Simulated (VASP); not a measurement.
# BP (F-43m) in VASP: further runs, part 2 of 2

VASP 6.6.1.

### Step 3. Single point, HSE06 (strain -3.0%)

File POSCAR:

```
BP
1.0
    0.0000000000      2.2002661989      2.2002661989
    2.2002661989      0.0000000000      2.2002661989
    2.2002661989      2.2002661989      0.0000000000
B P
1 1
Direct
    0.0000000000      0.0000000000      0.0000000000
    0.2500000000      0.2500000000      0.2500000000
```

File INCAR.step1:

```
SYSTEM = BP
ALGO     = Normal         ! electronic algorithm
EDIFF    = 1E-5           ! SCF threshold, eV
ENCUT    = 520            ! plane-wave cutoff, eV
GGA      = PE             ! functional
ISIF     = 2              ! what is computed and relaxed
ISMEAR   = 0              ! smearing method
LASPH    = .True.         ! aspherical terms in the spheres
LCHARG   = .False.        ! write CHGCAR
LREAL    = .False.        ! projectors in reciprocal space
LWAVE    = .True.         ! write WAVECAR
NBANDS   = 11             ! bands
NELM     = 80             ! most SCF steps
PREC     = Accurate       ! precision mode
SIGMA    = 0.01           ! smearing width, eV
```

File INCAR.step2:

```
SYSTEM = BP
ALGO     = Normal         ! electronic algorithm
EDIFF    = 1E-6           ! SCF threshold, eV
ENCUT    = 520            ! plane-wave cutoff, eV
GGA      = PE             ! functional
HFSCREEN = 0.2079         ! screening, 1/A
ISIF     = 2              ! what is computed and relaxed
ISMEAR   = 0              ! smearing method
ISTART   = 1            
LASPH    = .True.         ! aspherical terms in the spheres
LCHARG   = .False.        ! write CHGCAR
LHFCALC  = .True.         ! exact exchange
LREAL    = .False.        ! projectors in reciprocal space
LWAVE    = .False.        ! write WAVECAR
NBANDS   = 11             ! bands
NELM     = 80             ! most SCF steps
PREC     = Accurate       ! precision mode
PRECFOCK = Normal       
SIGMA    = 0.01           ! smearing width, eV
```

File KPOINTS:

```
k-points
0
Gamma
  6 6 6
  0 0 0
```

Potentials or basis: VASP PAW PBE potentials, release 64 (B, P).

Run with:

```bash
> cat potpaw_PBE.64/B/POTCAR potpaw_PBE.64/P/POTCAR > POTCAR
> cp INCAR.step1 INCAR
> mpirun -np 1 vasp_std > vasp.out
> cp INCAR.step2 INCAR
> mpirun -np 1 vasp_std > vasp.out
```

OUTCAR:

```text
SYSTEM = BP
   EDIFF = 1E-6
   ENCUT = 520
   GGA = PE
   HFSCREEN = 0.2079
   ISIF = 2
   ISMEAR = 0
   ISTART = 1
   LASPH = .True.
   LHFCALC = .True.
   LREAL = .False.
   NELM = 80
   PREC = Accurate
   PRECFOCK = Normal

 ion  position               nearest neighbor table
   1  0.000  0.000  0.000-   2 1.91   2 1.91   2 1.91   2 1.91
   2  0.250  0.250  0.250-   1 1.91   1 1.91   1 1.91   1 1.91

  LATTYP: Found a face centered cubic cell.
 ALAT       =     4.4005323978

  Lattice vectors:

 A1 = (   0.0000000000,   2.2002661989,   2.2002661989)
 A2 = (   2.2002661989,   0.0000000000,   2.2002661989)
 A3 = (   2.2002661989,   2.2002661989,   0.0000000000)

Analysis of symmetry for initial positions (statically):
=====================================================================
 Subroutine PRICEL returns:
 Original cell was already a primitive cell.

 Routine SETGRP: Setting up the symmetry group for a
 face centered cubic supercell.

 Subroutine GETGRP returns: Found 24 space group operations
 (whereof 24 operations were pure point group operations)
 out of a pool of 48 trial point group operations.

The static configuration has the point symmetry T_d .

Analysis of symmetry for dynamics (positions and initial velocities):
=====================================================================
 Subroutine PRICEL returns:
 Original cell was already a primitive cell.

 Routine SETGRP: Setting up the symmetry group for a
 face centered cubic supercell.

 Subroutine GETGRP returns: Found 24 space group operations
 (whereof 24 operations were pure point group operations)
 out of a pool of 48 trial point group operations.

The dynamic configuration has the point symmetry T_d .

 Subroutine INISYM returns: Found 24 space group operations
 (whereof 24 operations are pure point group operations),
 and found     1 'primitive' translations

----------------------------------------------------------------------------------------
[... 119 lines left out ...]
   ENCUTFOCK=  -1.0 apply spherical cutoff to Coloumb kernel
   IVDW    =     0    specifies the selected vdW correction
   LEPSILON=     F    determine dielectric tensor
   LRPA    =     F    only Hartree local field effects (RPA)
 non-spin polarized calculation
 Gauss-broadening in eV      SIGMA  =   0.01
  energy-cutoff  :      520.00
  volume of cell :       21.30
 maximum number of plane-waves:       588
  NGX = 18; NGY = 18; NGZ = 18

 number of electron       8.0000000 magnetization

 Free energy of the ion-electron system (eV)
  ---------------------------------------------------
  ext. energy  EPLUGINS =         0.00000000
  ---------------------------------------------------
  free energy    TOTEN  =       -14.73954719 eV

  energy without entropy =      -14.73954719  energy(sigma->0) =      -14.73954719

 E-fermi :   8.1942     XC(G=0):  -9.3147

 val. band max:        8.1313493141   @ k =   0.0000   0.0000   0.0000
 cond. band min:       9.9987828761   @ k =   0.5000   0.5000   0.0000
 fundamental gap:      1.8674335620
 Fermi energy:         8.1941546391

 k-point     1 :       0.0000    0.0000    0.0000
  band No.  band energies     occupation
      1      -9.8703      2.00000
      2       8.1313      2.00000
      3       8.1313      2.00000
      4       8.1313      2.00000
      5      12.6319      0.00000
      6      12.6319      0.00000
      7      12.6319      0.00000
      8      18.3326      0.00000
      9      21.4414      0.00000
     10      21.8885      0.00000
     11      21.8885      0.00000
[... 197 lines left out ...]
 k-point    16 :      -0.3333    0.5000    0.1667
  band No.  band energies     occupation
      1      -3.6578      2.00000
      2      -1.5177      2.00000
      3       1.8177      2.00000
      4       1.9359      2.00000
      5      12.8501      0.00000
      6      13.6884      0.00000
      7      19.2599      0.00000
      8      20.0246      0.00000
      9      23.4573      0.00000
     10      26.9363      0.00000
     11      27.6468      0.00000

------------------------ aborting loop because EDIFF is reached ----------------------------------------

  FORCE on cell =-STRESS in cart. coord.  units (eV):
  Direction    XX          YY          ZZ          XY          YZ          ZX
  --------------------------------------------------------------------------------------
  -------------------------------------------------------------------------------------
  Total        2.1649326      2.1649326      2.1649326      0.0000000     -0.0000000      0.0000000
  in kB      162.8168264    162.8168264    162.8168264      0.0000000     -0.0000000      0.0000000
  external PRESSURE =     162.8168264 kB  Pullay stress =       0.0000000 kB

 VOLUME and BASIS-vectors are now :
 -----------------------------------------------------------------------------
  energy-cutoff  :      520.00
  volume of cell :       21.30
      direct lattice vectors                 reciprocal lattice vectors
     0.000000000  2.200266199  2.200266199    -0.227245231  0.227245231  0.227245231
     2.200266199  0.000000000  2.200266199     0.227245231 -0.227245231  0.227245231
     2.200266199  2.200266199  0.000000000     0.227245231  0.227245231 -0.227245231

 POSITION                                       TOTAL-FORCE (eV/Angst)
 -----------------------------------------------------------------------------------
      0.00000      0.00000      0.00000        -0.000000      0.000000     -0.000000
      1.10013      1.10013      1.10013         0.000000     -0.000000      0.000000
 -----------------------------------------------------------------------------------
    total drift:                                0.000000      0.000000      0.000000

  FREE ENERGIE OF THE ION-ELECTRON SYSTEM (eV)
  ---------------------------------------------------
  free  energy   TOTEN  =       -14.7395471917 eV

  energy  without entropy=      -14.7395471917  energy(sigma->0) =      -14.73954719
```

OUTCAR.step1:

```text
SYSTEM = BP
   EDIFF = 1E-5
   ENCUT = 520
   GGA = PE
   ISIF = 2
   ISMEAR = 0
[... 435 lines left out ...]
      0.00000      0.00000      0.00000        -0.000000     -0.000000     -0.000000
      1.10013      1.10013      1.10013         0.000000      0.000000      0.000000
 -----------------------------------------------------------------------------------
    total drift:                                0.000000      0.000000      0.000000

  FREE ENERGIE OF THE ION-ELECTRON SYSTEM (eV)
  ---------------------------------------------------
  free  energy   TOTEN  =       -12.7904556122 eV

  energy  without entropy=      -12.7904556122  energy(sigma->0) =      -12.79045561
```

OSZICAR.step1:

```text
N       E                     dE             d eps       ncg     rms          rms(c)
DAV:   1     0.941945096201E+01    0.94195E+01   -0.43222E+03   352   0.676E+02
DAV:   2    -0.130435564075E+02   -0.22463E+02   -0.21023E+02   465   0.111E+02
DAV:   3    -0.137152640424E+02   -0.67171E+00   -0.67004E+00   439   0.163E+01
DAV:   4    -0.137176879971E+02   -0.24240E-02   -0.24238E-02   399   0.122E+00
DAV:   5    -0.137176990048E+02   -0.11008E-04   -0.11008E-04   441   0.805E-02    0.824E+00
DAV:   6    -0.129226906175E+02    0.79501E+00   -0.16571E+00   397   0.590E+00    0.442E+00
DAV:   7    -0.127987228420E+02    0.12397E+00   -0.33541E-01   439   0.290E+00    0.145E+00
DAV:   8    -0.127899315690E+02    0.87913E-02   -0.30374E-02   408   0.104E+00    0.223E-01
DAV:   9    -0.127902517223E+02   -0.32015E-03   -0.69595E-04   406   0.186E-01    0.156E-01
DAV:  10    -0.127904435087E+02   -0.19179E-03   -0.22637E-04   407   0.964E-02    0.301E-02
DAV:  11    -0.127904548327E+02   -0.11324E-04   -0.13649E-05   417   0.239E-02    0.416E-02
DAV:  12    -0.127904556122E+02   -0.77948E-06   -0.44071E-06   200   0.106E-02
   1 F= -.12790456E+02 E0= -.12790456E+02  d E =-.562612E-13
```

Wall time 6.3 min (1 thread of Intel Xeon Platinum 8488C (Sapphire Rapids), shared host); peak memory 0.24 GiB.

Results:

```
Free energy            : -14.7395 eV
Pressure               : 16.3 GPa
Band gap on the k mesh : 1.87 eV (least direct gap 4.50 eV)
```

Levels at points of the mesh, in eV from the valence-band top:
| k point | band 1 | band 2 | band 3 | band 4 | band 5 | band 6 | band 7 | band 8 | band 9 |
| --- | --- | --- | --- | --- | --- | --- | --- | --- | --- |
| (0.00, 0.00, 0.00) | -18.00 | 0.00 | 0.00 | 0.00 | 4.50 | 4.50 | 4.50 | 10.20 | 13.31 |
| (0.50, 0.00, 0.00) | -13.95 | -10.73 | -2.05 | -2.05 | 5.35 | 5.78 | 5.78 | 11.68 | 16.87 |
| (0.50, 0.50, 0.00) | -12.07 | -10.10 | -4.89 | -4.89 | 1.87 | 2.33 | 14.75 | 14.75 | 18.19 |

Caveat: the cell differs from its parent crystal (strain -3.0%); the cell stands under pressure; the PAW data sets were made with another functional, which shifts forces and pressure a little. A k mesh can miss the band edges.
